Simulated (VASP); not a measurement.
Pb: single point with PBEsol

Pb:

```xyz
1
Lattice="0.0000 2.2538 2.2538 2.2538 0.0000 2.2538 2.2538 2.2538 0.0000" Properties=species:S:1:pos:R:3 pbc="T T T"
Pb    0.0000    0.0000    0.0000
```

```
Program             : VASP 6.6.1
Task                : single point
Functional          : PBEsol
Potentials or basis : VASP PAW PBE potentials, release 64 (Pb_d)
Cutoff              : 500 eV
k mesh              : 22 × 22 × 22
Occupations         : gaussian, width 0.1 eV
Spin                : no spin polarisation
```

- Pressure: 24.9 GPa
- Band gap on the k mesh: zero (bands 7 and 8 overlap by 12.01 eV)

Levels at points of the mesh, in eV from the Fermi level:
```tsv
k point	band 3	band 4	band 5	band 6	band 7	band 8	band 9	band 10	band 11	band 12
(0.00, 0.00, 0.00)	-17.55	-17.23	-17.23	-14.24	9.54	9.54	9.54	9.56	14.66	14.67
(0.50, 0.00, 0.00)	-17.54	-16.94	-16.94	-8.60	-6.01	7.05	7.05	9.04	12.24	12.93
(0.50, 0.50, 0.00)	-16.96	-16.87	-16.87	-6.44	-4.76	2.12	2.12	6.25	7.57	19.60
```

Wall time 91 s on 1 thread of Intel Xeon 8259CL, with other jobs on the host, peak memory 0.21 GiB.

Caveat: the cell stands under pressure; the PAW data sets were made with another functional, which shifts forces and pressure a little; spin-orbit coupling is left out, which moves the levels of the heavy elements.
